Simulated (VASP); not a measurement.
Set up this calculation in VASP 6.6.1, as the native input.

| Quantity | Value |
| --- | --- |
| Task | single point |
| Functional | PBE |
| Potentials or basis | VASP PAW PBE potentials, release 64 (Ge_d) |
| Cutoff | 410 eV |
| k mesh | 6 × 6 × 6 |
| Occupations | gaussian, width 0.01 eV |
| Spin | no spin polarisation |
| Dipole correction | no |
| k mesh for the DOS | 9 × 9 × 9 |
| Occupations for the DOS | tetrahedron |
| Further INCAR settings | ALGO = Normal; EDIFF = 1e-06; NBANDS = 21 |

Crystal: Ge.

```
Ge
1.0
     0.00000    2.82891    2.82891
     2.82891    0.00000    2.82891
     2.82891    2.82891    0.00000
Ge
2
Direct
  0.00000 0.00000 0.00000
  0.25000 0.25000 0.25000
```

These files were run (other wordings do the same):

POSCAR

```
Ge
1.0
    0.0000000000      2.8289100000      2.8289100000
    2.8289100000      0.0000000000      2.8289100000
    2.8289100000      2.8289100000      0.0000000000
Ge
2
Direct
    0.0000000000      0.0000000000      0.0000000000
    0.2500000000      0.2500000000      0.2500000000
```

INCAR.step1

```
ALGO = Normal ; EDIFF = 1E-6
ENCUT = 410 ; GGA = PE
GGA_COMPAT = False ; ISIF = 2
ISMEAR = 0 ; LASPH = True
LCHARG = True ; LORBIT = 11
LREAL = False ; LWAVE = False
NBANDS = 21 ; NEDOS = 2001
NELM = 120 ; PREC = Accurate
SIGMA = 0.01
```

KPOINTS.step1

```
k-points
0
Gamma
  6 6 6
```

INCAR.step2

```
ALGO = Normal ; EDIFF = 1E-6
ENCUT = 410 ; GGA = PE
GGA_COMPAT = False ; ICHARG = 11
ISIF = 2 ; ISMEAR = -5
LASPH = True ; LCHARG = False
LORBIT = 11 ; LREAL = False
LWAVE = False ; NBANDS = 21
NEDOS = 1001 ; NELM = 120
PREC = Accurate ; SIGMA = 0.01
```

KPOINTS.step2

```
k-points
0
Gamma
  9 9 9
```

Potentials or basis: VASP PAW PBE potentials, release 64 (Ge_d).

Launch:

```sh
$ cat potpaw_PBE.64/Ge_d/POTCAR > POTCAR
$ cp INCAR.step1 INCAR
$ cp KPOINTS.step1 KPOINTS
$ mpirun -np 1 vasp_std > vasp.out
$ cp INCAR.step2 INCAR
$ cp KPOINTS.step2 KPOINTS
$ mpirun -np 1 vasp_std > vasp.out
```

Results of the run:

- Valence electrons inside the program's atomic spheres: Ge 12.42

Wall time 16 s on 1 thread of Intel Xeon 8481C, with other jobs on the host, peak memory 0.15 GiB.
